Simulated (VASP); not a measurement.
Here is a VASP 6.6.1 calculation.

INCAR

```
SYSTEM = O
  PREC = Accurate
  ENCUT = 600
  EDIFF = 1E-6
  ISMEAR = -1
  SIGMA = 0.03
  LREAL = .FALSE.
  LASPH = .TRUE.
  NELM = 120
  ALGO = Normal
  ISIF = 2
  LWAVE = .FALSE.
  LCHARG = .TRUE.
  GGA = PS
  LELF = .TRUE.
  LVHAR = .TRUE.
  NBANDS = 20
  GGA_COMPAT = .FALSE.
```

Contents of KPOINTS:

```
regular mesh
0
G
  13 13 5
  0 0 0
```

POSCAR

```
O
1.0
    2.5609995414      0.0000000000      0.0000000000
   -1.2804997707      2.2178906619      0.0000000000
    0.0000000000      0.0000000000      6.4435000000
O
4
Direct
    0.3333333333      0.6666666667      0.1610000000
    0.6666666667      0.3333333333      0.6610000000
    0.3333333333      0.6666666667      0.3390000000
    0.6666666667      0.3333333333      0.8390000000
```

Potentials or basis: VASP PAW PBE potentials, release 64 (O).

The run is started by

```sh
$ cat potpaw_PBE.64/O/POTCAR > POTCAR
$ mpirun -np 1 vasp_std > vasp.out
```

Task: Predict the band gap on the k mesh.

Result: Zero (bands 12 and 13 overlap by 1.97 eV).

Task: Estimate the largest force.

Result: 7.344 eV/Å.

Task: What does it give for the pressure?

Result: 27.1 GPa.

Forces in eV/Å, atoms in the order of the input:
```
O    0.000  0.000 -7.344
O    0.000  0.000 -7.344
O    0.000  0.000  7.344
O    0.000  0.000  7.344
```

Caveat: the cell differs from its parent crystal (zz strain of -2 %); the standard files for N, O and F lose accuracy on very short bonds; spin is off for a triplet molecule; the stress differs along the axes, from -5 to 92 GPa; this functional lacks dispersion, which holds the molecules together, so the pressure and a relaxed volume are unreliable; the PAW data sets were made with another functional, which shifts forces and pressure a little.

Time and hardware: the PBEsol single point behind this (4 atoms in its input) took 42 s of wall time on one MPI rank of Intel Xeon 8481C. The host was shared with other jobs.
